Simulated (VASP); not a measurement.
# N (Fd-3m) in VASP: a series of runs, part 2 of 2

VASP 6.6.1. Earlier steps stand in the parts before.

### Step 4. Single point, PBE (9.61 Å³/atom)

This run uses another cell than the first one, of 9.61 Å³/atom.

INCAR

```
PREC = Accurate
ENCUT = 520
EDIFF = 1E-6
ISMEAR = -1
SIGMA = 0.08
LREAL = False
LASPH = True
NELM = 100
ALGO = Normal
ISIF = 2
LWAVE = False
LCHARG = False
GGA = PE
NBANDS = 12
```

KPOINTS

```
Automatic mesh
0
Gamma
  13 13 13
```

POSCAR

```
N
1.0
    0.0000000000      2.1263703300      2.1263703300
    2.1263703300      0.0000000000      2.1263703300
    2.1263703300      2.1263703300      0.0000000000
N
2
Direct
    0.0000000000      0.0000000000      0.0000000000
    0.2500000000      0.2500000000      0.2500000000
```

Potentials or basis: VASP PAW PBE potentials, release 64 (N).

On the command line:

```
$ cat potpaw_PBE.64/N/POTCAR > POTCAR
$ mpirun -np 1 vasp_std > vasp.out
```

OUTCAR:

```text
PREC = Accurate
   ENCUT = 520
   EDIFF = 1E-6
   ISMEAR = -1
   LREAL = False
   LASPH = True
   NELM = 100
   ISIF = 2
   GGA = PE

 ion  position               nearest neighbor table
   1  0.000  0.000  0.000-
   2  0.250  0.250  0.250-

  LATTYP: Found a face centered cubic cell.
 ALAT       =     4.2527406600

  Lattice vectors:

 A1 = (   0.0000000000,   2.1263703300,   2.1263703300)
 A2 = (   2.1263703300,   0.0000000000,   2.1263703300)
 A3 = (   2.1263703300,   2.1263703300,   0.0000000000)

Analysis of symmetry for initial positions (statically):
=====================================================================
 Subroutine PRICEL returns:
 Original cell was already a primitive cell.

 Routine SETGRP: Setting up the symmetry group for a
 face centered cubic supercell.

 Subroutine GETGRP returns: Found 48 space group operations
 (whereof 24 operations were pure point group operations)
 out of a pool of 48 trial point group operations.

The static configuration has the point symmetry T_d .
 The point group associated with its full space group is O_h .

Analysis of symmetry for dynamics (positions and initial velocities):
=====================================================================
 Subroutine PRICEL returns:
 Original cell was already a primitive cell.

 Routine SETGRP: Setting up the symmetry group for a
 face centered cubic supercell.

 Subroutine GETGRP returns: Found 48 space group operations
 (whereof 24 operations were pure point group operations)
 out of a pool of 48 trial point group operations.

The dynamic configuration has the point symmetry T_d .
 The point group associated with its full space group is O_h .

 Subroutine INISYM returns: Found 48 space group operations
 (whereof 24 operations are pure point group operations),
 and found     1 'primitive' translations

----------------------------------------------------------------------------------------

                                     Primitive cell

  volume of cell :      19.2286

  direct lattice vectors                    reciprocal lattice vectors
     0.000000000  2.126370330  2.126370330    -0.235142483  0.235142483  0.235142483
     2.126370330  0.000000000  2.126370330     0.235142483 -0.235142483  0.235142483
     2.126370330  2.126370330  0.000000000     0.235142483  0.235142483 -0.235142483

  length of vectors
     3.007141759  3.007141759  3.007141759     0.407278728  0.407278728  0.407278728

  position of ions in fractional coordinates (direct lattice)
     0.000000000  0.000000000  0.000000000
     0.250000000  0.250000000  0.250000000

  ion indices of the primitive-cell ions
   primitive index   ion index
                 1           1
                 2           2

----------------------------------------------------------------------------------------

 KPOINTS: Automatic mesh

Automatic generation of k-mesh.
 Grid dimensions read from file:
[... 24 lines left out ...]
  0.153846  0.000000  0.000000      8.000000
  0.230769  0.000000  0.000000      8.000000
  0.307692  0.000000  0.000000      8.000000
  0.384615  0.000000  0.000000      8.000000
[... 16 lines left out ...]
  0.384615  0.153846  0.000000     24.000000
  0.461538  0.153846  0.000000     24.000000
 [... further k-points ...]
   k-points           NKPTS =     84   k-points in BZ     NKDIM =     84   number of bands    NBANDS=     12
   number of dos      NEDOS =    301   number of ions     NIONS =      2
   total plane-waves  NPLWV =  13824
   dimension x,y,z NGX =    24 NGY =   24 NGZ =   24
   dimension x,y,z NGXF=    48 NGYF=   48 NGZF=   48
   ions per type =               2
   NGX,Y,Z   is equivalent  to a cutoff of  13.27, 13.27, 13.27 a.u.
   NGXF,Y,Z  is equivalent  to a cutoff of  26.54, 26.54, 26.54 a.u.
 SYSTEM =  unknown system
   PREC   = accura    normal or accurate (medium, high low for compatibility)
   ISTART =      0    job   : 0-new  1-cont  2-samecut
   ICHARG =      2    charge: 1-file 2-atom 10-const
   ISPIN  =      1    spin polarized calculation?
   LNONCOLLINEAR =      F non collinear calculations
   LSORBIT =      F    spin-orbit coupling
   LASPH  =      T    aspherical Exc in radial PAW
   ENCUT  =  520.0 eV  38.22 Ry    6.18 a.u.   5.59  5.59  5.59*2*pi/ulx,y,z
   NELM   =    100;   NELMIN=  2; NELMDL= -5     # of ELM steps
   EDIFF  = 0.1E-05   stopping-criterion for ELM
   LREAL  =      F    real-space projection
   EDIFFG = 0.1E-04   stopping-criterion for IOM
   NSW    =      0    number of steps for IOM
   IBRION =     -1    ionic relax: 0-MD 1-quasi-New 2-CG
   NFREE  =      0    steps in history (QN), initial steepest desc. (CG)
   ISIF   =      2    stress and relaxation
   ISYM   =      2    0-nonsym 1-usesym 2-fastsym
   POTIM  = 0.5000    time-step for ionic-motion
   TEBEG  =    0.0;   TEEND  =   0.0 temperature during run
   PSTRESS=    0.0 pullay stress
   NELECT =      10.0000    total number of electrons
   NUPDOWN=      -1.0000    fix difference up-down
   EMIN   =  10.00;   EMAX   =-10.00  energy-range for DOS
   EFERMI =   0.00;   METHOD = LEGACY
   ISMEAR =    -1;   SIGMA  =   0.08  broadening in eV -4-tet -1-fermi 0-gaus
   EFERMI_NEDOS =   21; number of points for ismear=-14 and -15
   IALGO  =     38    algorithm
   IMIX   =      4    mixing-type and parameters
     AMIX     =   0.40;   BMIX     =  1.00
     AMIX_MAG =   1.60;   BMIX_MAG =  1.00
  volume/ion in A,a.u.               =       9.61        64.88
  Fermi-wavevector in a.u.,A,eV,Ry     =   1.316515  2.487853 23.581790  1.733213
  Thomas-Fermi vector in A             =   2.446622
   LORBIT       =      0    0 simple, 1 ext, 2 COOP (PROOUT), +10 PAW based schemes
   GGA     = PE    functional components
   LHFCALC =     F    Hartree Fock is set to
   AEXX    =    0.0000 exact exchange contribution
   IVDW    =     0    specifies the selected vdW correction
   LEPSILON=     F    determine dielectric tensor
   LRPA    =     F    only Hartree local field effects (RPA)
 non-spin polarized calculation
  energy-cutoff  :      520.00
  volume of cell :       19.23
 maximum number of plane-waves:       533
   NGX = 11   NGY = 11   NGZ = 11

 number of electron      10.0000000 magnetization

 number of electron       9.9999999 magnetization

 Free energy of the ion-electron system (eV)
  ---------------------------------------------------
  ext. energy  EPLUGINS =         0.00000000
  ---------------------------------------------------
  free energy    TOTEN  =       -10.39775423 eV

  energy without entropy =      -10.38497588  energy(sigma->0) =      -10.39136506

 E-fermi :   3.6815     XC(G=0): -10.7322

 val. band max:        3.6576177110   @ k =  -0.4615   0.3846   0.1538
 cond. band min:       3.7832129140   @ k =  -0.3077   0.3846   0.1538
 fundamental gap:      0.1255952030
 Fermi energy:         3.6815385811

 k-point     1 :       0.0000    0.0000    0.0000
  band No.  band energies     occupation
      1     -16.1679      2.00000
      2      -2.6925      2.00000
      3       0.3501      2.00000
      4       0.3501      2.00000
      5       0.3501      2.00000
      6       4.3000      0.00088
      7       4.3000      0.00088
      8       4.3000      0.00088
      9      14.3948      0.00000
     10      25.7062      0.00000
     11      25.7064      0.00000
     12      25.9430      0.00000
[... 331 lines left out ...]
 k-point    24 :       0.4615    0.1538    0.0000
  band No.  band energies     occupation
      1     -13.5698      2.00000
      2      -8.8125      2.00000
      3      -2.3676      2.00000
      4      -1.4288      2.00000
      5       2.0731      2.00000
      6       5.4151      0.00000
      7       6.5704      0.00000
      8       7.6656      0.00000
      9      16.7348      0.00000
     10      18.3328      0.00000
     11      23.6353      0.00000
     12      24.2275      0.00000

 [... further k-points ...]

------------------------ aborting loop because EDIFF is reached ----------------------------------------

  FORCE on cell =-STRESS in cart. coord.  units (eV):
  Direction    XX          YY          ZZ          XY          YZ          ZX
  --------------------------------------------------------------------------------------
  -------------------------------------------------------------------------------------
  Total       -0.8387110     -0.8387110     -0.8387110     -0.0000000      0.0000000      0.0000000
  in kB      -69.8837536    -69.8837536    -69.8837536     -0.0000000      0.0000000      0.0000000
  external PRESSURE =     -69.8837536 kB  Pullay stress =       0.0000000 kB

 VOLUME and BASIS-vectors are now :
 -----------------------------------------------------------------------------
  energy-cutoff  :      520.00
  volume of cell :       19.23
      direct lattice vectors                 reciprocal lattice vectors
     0.000000000  2.126370330  2.126370330    -0.235142483  0.235142483  0.235142483
     2.126370330  0.000000000  2.126370330     0.235142483 -0.235142483  0.235142483
     2.126370330  2.126370330  0.000000000     0.235142483  0.235142483 -0.235142483

 POSITION                                       TOTAL-FORCE (eV/Angst)
 -----------------------------------------------------------------------------------
      0.00000      0.00000      0.00000        -0.000000     -0.000000      0.000000
      1.06319      1.06319      1.06319         0.000000      0.000000     -0.000000
 -----------------------------------------------------------------------------------
    total drift:                               -0.000000      0.000000      0.000000

  FREE ENERGIE OF THE ION-ELECTRON SYSTEM (eV)
  ---------------------------------------------------
  free  energy   TOTEN  =       -10.3977542310 eV

  energy  without entropy=      -10.3849758807  energy(sigma->0) =      -10.39136506
```

Wall time 15 s (1 thread of Intel Xeon Platinum 8375C at 2.90GHz (Ice Lake), shared host); peak memory 0.14 GiB.

Results:

```yaml
Free_energy: -10.3978 eV
Pressure: -7.0 GPa
Band_gap_on_the_k_mesh: zero (bands 5 and 6 overlap by 1.19 eV)
```

Caveat: the cell stands under tension.

### Step 5. The runs side by side

```csv
cell,gap on the mesh (eV),pressure (GPa)
"a = 2.959 Å, angles 60.0°, 2 atoms",none,0.0
"a = 2.983 Å, angles 60.0°, 2 atoms",none,-3.7
"a = 3.007 Å, angles 60.0°, 2 atoms",none,-7.0
```

Alike in all rows: task single point; level PBE; potentials or basis VASP PAW PBE potentials, release 64 (N); no spin polarisation; k mesh 13 × 13 × 13; cutoff (eV) 520; smearing fermi-dirac 0.08 eV.

Caveats: the cell stands under tension (at least some runs).

Absolute energies hang on the potentials; compare differences alone.

The gap in the log of VASP goes by the Fermi energy; the results here count the filled bands.